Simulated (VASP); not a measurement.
Write the native input for VASP 6.6.1 that does the following.

```
Task                   : single point
Functional             : PBEsol
Potentials or basis    : VASP PAW PBE potentials, release 64 (Ta_pv)
Cutoff                 : 520 eV
k mesh                 : 16 × 16 × 16
Occupations            : fermi-dirac, width 0.08 eV
Spin                   : no spin polarisation
Dipole correction      : no
Further INCAR settings : ALGO = Normal; EDIFF = 1e-07; NBANDS = 12
```

The structure of Ta lies in POSCAR:

```
Ta
1.0
   -1.6604479037      1.6604479037      1.6604479037
    1.6604479037     -1.6604479037      1.6604479037
    1.6604479037      1.6604479037     -1.6604479037
Ta
1
Direct
    0.0000000000      0.0000000000      0.0000000000
```

One way to write it, as run:

INCAR

```
SYSTEM = Ta
PREC = Accurate
ENCUT = 520
EDIFF = 1E-7
ISMEAR = -1
SIGMA = 0.08
LREAL = .FALSE.
LASPH = .TRUE.
NELM = 100
ALGO = Normal
ISIF = 2
LWAVE = .FALSE.
LCHARG = .FALSE.
GGA = PS
NBANDS = 12
```

KPOINTS

```
Automatic mesh
0
G
  16 16 16
  0 0 0
```

Potentials or basis: VASP PAW PBE potentials, release 64 (Ta_pv).

Run with:

```bash
$ cat potpaw_PBE.64/Ta_pv/POTCAR > POTCAR
$ mpirun -np 1 vasp_std > vasp.out
```

It gave:

* Pressure: -6.6 GPa
* Band gap on the k mesh: zero (an odd number of electrons rules out a gap without spin polarisation)

Caveat: the cell stands under tension; the PAW data sets were made with another functional, which shifts forces and pressure a little; spin-orbit coupling is left out, which moves the levels of the heavy elements.

It took 20 s on 1 thread of Intel(R) Xeon(R) Platinum 8488C (Sapphire Rapids), with other jobs on the host, peak memory 0.16 GiB.
